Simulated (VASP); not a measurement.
# Nb2WSe5 (C2/m) in VASP: single point with PBE

Aim: the single point of Nb2WSe5 with PBE.

Program: VASP 6.6.1. These are calculated values, not measurements. Logs are shortened: lines on timing, memory, paths and dates and some standing lists are left out, and cuts for length are marked.

## Step 1: The cell of the first run

It takes space group C2/m (No. 12, monoclinic). Conventional cell: a = 7.880 Å, b = 4.538 Å, c = 8.921 Å, α = 90.00°, β = 106.80°, γ = 90.00°. Nb (site symmetry m) has 10 Se at 2.63 to 3.59 Å and 3 W at 3.20 Å within 3.6 Å. W (site symmetry 2/m) has 8 Se at 2.59 to 2.75 Å and 6 Nb at 3.20 Å within 3.4 Å. Within 3.4 Å of Se (site symmetry m) lie 1 W at 2.59 Å and 3 Nb at 2.73 Å and 6 Se at 3.10 to 3.18 Å. Within 3.5 Å of Se (site symmetry m) lie 4 Nb at 2.63 to 2.82 Å and 3 W at 2.74 to 2.75 Å and 7 Se at 3.07 to 3.47 Å. Se (site symmetry 2/m) has 8 Se at 3.10 to 3.47 Å and 6 Nb at 3.57 to 3.59 Å within 4.1 Å.

The cell was generated, and may not be a known phase.

## Step 2: Single point, PBE

Input file INCAR:

```
SYSTEM = Nb2WSe5
ALGO = Normal
EDIFF = 1E-6
ENCUT = 500
GGA = PE
GGA_COMPAT = .False.
ISIF = 2
ISMEAR = 0
LASPH = .True.
LCHARG = .False.
LREAL = .False.
LWAVE = .False.
NBANDS = 45
NELM = 120
PREC = Accurate
SIGMA = 0.15
```

Input file KPOINTS:

```
k-points
0
Gamma
  3 3 2
  0 0 0
```

Input file POSCAR:

```
Nb2WSe5
1.0
    3.9397552037     -2.2690601631      0.0036675062
    3.9397552037      2.2690601631      0.0036675062
   -2.5867544746      0.0000000000      8.5380554347
Nb W Se
2 1 5
Direct
    0.7627208785      0.7627208785      0.2854087200
    0.2372791215      0.2372791215      0.7145912800
    0.5000000000      0.5000000000      0.5000000000
    0.4004837960      0.4004837960      0.1964187355
    0.8646925244      0.8646925244      0.5936624077
    0.5995162040      0.5995162040      0.8035812645
    0.1353074756      0.1353074756      0.4063375923
    0.0000000000      0.0000000000      0.0000000000
```

Potentials or basis: VASP PAW PBE potentials, release 64 (Nb_sv, W_sv, Se).

Command:

```sh
$ cat potpaw_PBE.64/Nb_sv/POTCAR potpaw_PBE.64/W_sv/POTCAR potpaw_PBE.64/Se/POTCAR > POTCAR
$ mpirun -np 1 vasp_std > vasp.out
```

OUTCAR:

```text
SYSTEM = Nb2WSe5
   EDIFF = 1E-6
   ENCUT = 500
   GGA = PE
   ISIF = 2
   ISMEAR = 0
   LASPH = .True.
   LREAL = .False.
   NELM = 120
   PREC = Accurate

 ion  position               nearest neighbor table
   1  0.763  0.763  0.285-   5 2.63   4 2.73   4 2.73   4 2.73   7 2.82   7 2.82   7 2.82   3 3.20
                             3 3.20   3 3.20
   2  0.237  0.237  0.715-   7 2.63   6 2.73   6 2.73   6 2.73   5 2.82   5 2.82   5 2.82   3 3.20
                             3 3.20   3 3.20
   3  0.500  0.500  0.500-   4 2.59   6 2.59   7 2.74   7 2.74   5 2.74   5 2.74   5 2.75   7 2.75
                             1 3.20   2 3.20   1 3.20   2 3.20   1 3.20   2 3.20
   4  0.400  0.400  0.196-   3 2.59   1 2.73   1 2.73   1 2.73
   5  0.865  0.865  0.594-   1 2.63   3 2.74   3 2.74   3 2.75   2 2.82   2 2.82   2 2.82
   6  0.600  0.600  0.804-   3 2.59   2 2.73   2 2.73   2 2.73
   7  0.135  0.135  0.406-   2 2.63   3 2.74   3 2.74   3 2.75   1 2.82   1 2.82   1 2.82
   8  0.000  0.000  0.000-

  LATTYP: Found a base centered monoclinic cell.
 ALAT       =     7.8795138215
 B/A-ratio  =     0.5759391289
 C/A-ratio  =     1.1322152054
 COS(beta)  =    -0.2890614325

  Lattice vectors:

 A1 = (   3.9397552037,  -2.2690601631,   0.0036675062)
 A2 = (   3.9397552037,   2.2690601631,   0.0036675062)
 A3 = (  -2.5867544746,   0.0000000000,   8.5380554347)

Analysis of symmetry for initial positions (statically):
=====================================================================
 Subroutine PRICEL returns:
 Original cell was already a primitive cell.

 Routine SETGRP: Setting up the symmetry group for a
 base centered monoclinic supercell.

 Subroutine GETGRP returns: Found  4 space group operations
 (whereof  4 operations were pure point group operations)
 out of a pool of  4 trial point group operations.

The static configuration has the point symmetry C_2h.

Analysis of symmetry for dynamics (positions and initial velocities):
=====================================================================
 Subroutine PRICEL returns:
 Original cell was already a primitive cell.

 Routine SETGRP: Setting up the symmetry group for a
 base centered monoclinic supercell.

 Subroutine GETGRP returns: Found  4 space group operations
 (whereof  4 operations were pure point group operations)
 out of a pool of  4 trial point group operations.

The dynamic configuration has the point symmetry C_2h.

[... 97 lines left out ...]
   IBRION =     -1    ionic relax: 0-MD 1-quasi-New 2-CG
   NFREE  =      0    steps in history (QN), initial steepest desc. (CG)
   ISIF   =      2    stress and relaxation
   ISYM   =      2    0-nonsym 1-usesym 2-fastsym
   POTIM  = 0.5000    time-step for ionic-motion
   TEBEG  =    0.0;   TEEND  =   0.0 temperature during run
   PSTRESS=    0.0 pullay stress
   NELECT =      70.0000    total number of electrons
   NUPDOWN=      -1.0000    fix difference up-down
   EMIN   =  10.00;   EMAX   =-10.00  energy-range for DOS
   EFERMI =   0.00;   METHOD = LEGACY
   ISMEAR =     0;   SIGMA  =   0.15  broadening in eV -4-tet -1-fermi 0-gaus
   EFERMI_NEDOS =   21; number of points for ismear=-14 and -15
   IALGO  =     38    algorithm
   IMIX   =      4    mixing-type and parameters
     AMIX     =   0.40;   BMIX     =  1.00
     AMIX_MAG =   1.60;   BMIX_MAG =  1.00
  volume/ion in A,a.u.               =      19.09       128.81
  Fermi-wavevector in a.u.,A,eV,Ry     =   1.262308  2.385416 21.679810  1.593421
  Thomas-Fermi vector in A             =   2.395723
   LORBIT       =      0    0 simple, 1 ext, 2 COOP (PROOUT), +10 PAW based schemes
   GGA     = PE    functional components
   LHFCALC =     F    Hartree Fock is set to
   AEXX    =    0.0000 exact exchange contribution
   IVDW    =     0    specifies the selected vdW correction
   LEPSILON=     F    determine dielectric tensor
   LRPA    =     F    only Hartree local field effects (RPA)
 non-spin polarized calculation
 Gauss-broadening in eV      SIGMA  =   0.15
  energy-cutoff  :      500.00
  volume of cell :      152.70
 maximum number of plane-waves:      3910
 NGX is ok and might be reduce to    36
   NGX = 17   NGY = 17   NGZ = 33

 number of electron      69.9999998 magnetization

 Free energy of the ion-electron system (eV)
  ---------------------------------------------------
  ext. energy  EPLUGINS =         0.00000000
  ---------------------------------------------------
  free energy    TOTEN  =       -51.40158434 eV

  energy without entropy =      -51.32707090  energy(sigma->0) =      -51.36432762

 E-fermi :   8.3017     XC(G=0): -11.2451

 val. band max:        8.2186584704   @ k =  -0.3333   0.3333   0.0000
 cond. band min:       8.3731262876   @ k =   0.3333  -0.0000   0.0000
 fundamental gap:      0.1544678172
 Fermi energy:         8.3017369961

 k-point     1 :       0.0000    0.0000    0.0000
  band No.  band energies     occupation
      1     -66.6140      2.00000
      2     -47.3763      2.00000
      3     -47.3758      2.00000
      4     -30.8535      2.00000
      5     -30.8367      2.00000
      6     -30.7998      2.00000
[... 373 lines left out ...]
     44      10.3490      0.00000
     45      11.4031      0.00000

------------------------ aborting loop because EDIFF is reached ----------------------------------------

  FORCE on cell =-STRESS in cart. coord.  units (eV):
  Direction    XX          YY          ZZ          XY          YZ          ZX
  --------------------------------------------------------------------------------------
  -------------------------------------------------------------------------------------
  Total        0.2506423      0.2130208      0.2864711      0.0000000      0.0000000      0.1187763
  in kB        2.6298939      2.2351456      3.0058325      0.0000000      0.0000000      1.2462744
  external PRESSURE =       2.6236240 kB  Pullay stress =       0.0000000 kB

 VOLUME and BASIS-vectors are now :
 -----------------------------------------------------------------------------
  energy-cutoff  :      500.00
  volume of cell :      152.70
      direct lattice vectors                 reciprocal lattice vectors
     3.939755204 -2.269060163  0.003667506     0.126875655 -0.220355550  0.038439217
     3.939755204  2.269060163  0.003667506     0.126875655  0.220355550  0.038439217
    -2.586754475  0.000000000  8.538055435    -0.000108998  0.000000000  0.117089665

 POSITION                                       TOTAL-FORCE (eV/Angst)
 -----------------------------------------------------------------------------------
      5.27158      0.00000      2.44243        -0.018142      0.000000      0.000837
      0.02117      0.00000      6.10296         0.018142      0.000000     -0.000837
      2.64638      0.00000      4.27270         0.000000      0.000000      0.000000
      2.64753      0.00000      1.67997        -0.022779      0.000000     -0.016814
      5.27769      0.00000      5.07507        -0.027379      0.000000      0.011335
      2.64523      0.00000      6.86542         0.022779      0.000000      0.016814
      0.01506      0.00000      3.47033         0.027379      0.000000     -0.011335
      0.00000      0.00000      0.00000         0.000000      0.000000      0.000000
 -----------------------------------------------------------------------------------
    total drift:                               -0.000000      0.000000      0.000000

  FREE ENERGIE OF THE ION-ELECTRON SYSTEM (eV)
  ---------------------------------------------------
  free  energy   TOTEN  =       -51.4015843444 eV

  energy  without entropy=      -51.3270709018  energy(sigma->0) =      -51.36432762
```

It took 55 s on 1 thread of Intel Xeon 8481C, shared host; peak memory 0.32 GiB.

Results:

| Quantity | Value |
| --- | --- |
| Free energy | -51.4016 eV |
| Pressure | 0.3 GPa |
| Largest force | 0.030 eV/Å |
| Band gap on the k mesh | zero (bands 35 and 36 overlap by 0.65 eV) |

Forces in eV/Å, atoms in the order of the input:
```
Nb  -0.018  0.000  0.001
Nb   0.018  0.000 -0.001
W    0.000  0.000  0.000
Se  -0.023  0.000 -0.017
Se  -0.027  0.000  0.011
Se   0.023  0.000  0.017
Se   0.027  0.000 -0.011
Se   0.000  0.000  0.000
```

Levels at points of the mesh, in eV from the Fermi level:
```tsv
k point	band 32	band 33	band 34	band 35	band 36	band 37	band 38	band 39
(0.00, 0.00, 0.00)	-1.69	-1.62	-0.74	-0.18	-0.17	0.62	0.88	0.88
(0.00, 0.00, 0.50)	-1.44	-1.39	-1.37	-0.59	-0.58	0.87	1.17	1.20
```

Caveat: the k points lie up to 0.54 Å⁻¹ apart, too coarse for converged energies and pressures of a metal; spin-orbit coupling is left out, which moves the levels of the heavy elements.

The gap in the log of VASP goes by the Fermi energy; the results here count the filled bands.